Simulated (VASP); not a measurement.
# MgSe: single point with PBE

The system is MgSe.

```xyz
2
Lattice="4.4903 0.0000 0.0000 -2.2451 3.8887 0.0000 0.0000 0.0000 2.7588" Properties=species:S:1:pos:R:3 pbc="T T T"
Mg    0.0000    0.0000    0.0000
Se    2.2451    1.2962    1.3794
```

* Program: VASP 6.6.1
* Task: single point
* Functional: PBE
* Potentials or basis: VASP PAW PBE potentials, release 64 (Mg, Se)
* Cutoff: 600 eV
* k mesh: 7 × 7 × 10
* Occupations: gaussian, width 0.023 eV
* Spin: no spin polarisation

* Pressure: 2.7 GPa
* Band gap on the k mesh: zero (bands 4 and 5 overlap by 2.54 eV)

Stress tensor (GPa, compression positive):
```
-1.91  0.00  0.00
 0.00 -1.91  0.00
 0.00  0.00 11.80
```

Levels at points of the mesh, in eV from the Fermi level:
```csv
k point,band 1,band 2,band 3,band 4,band 5,band 6,band 7,band 8,band 9
"(0.00, 0.00, 0.00)",-15.38,-4.37,-4.37,-2.62,2.17,2.17,2.22,4.96,8.54
"(0.00, 0.00, 0.50)",-12.72,-7.20,-2.00,-2.00,1.04,3.41,4.54,4.54,6.05
```

Wall time 36 s on 1 thread of Intel Xeon 8259CL, on a shared host, peak memory 0.2 GiB.

Caveat: the stress differs along the axes, from -2 to 12 GPa.
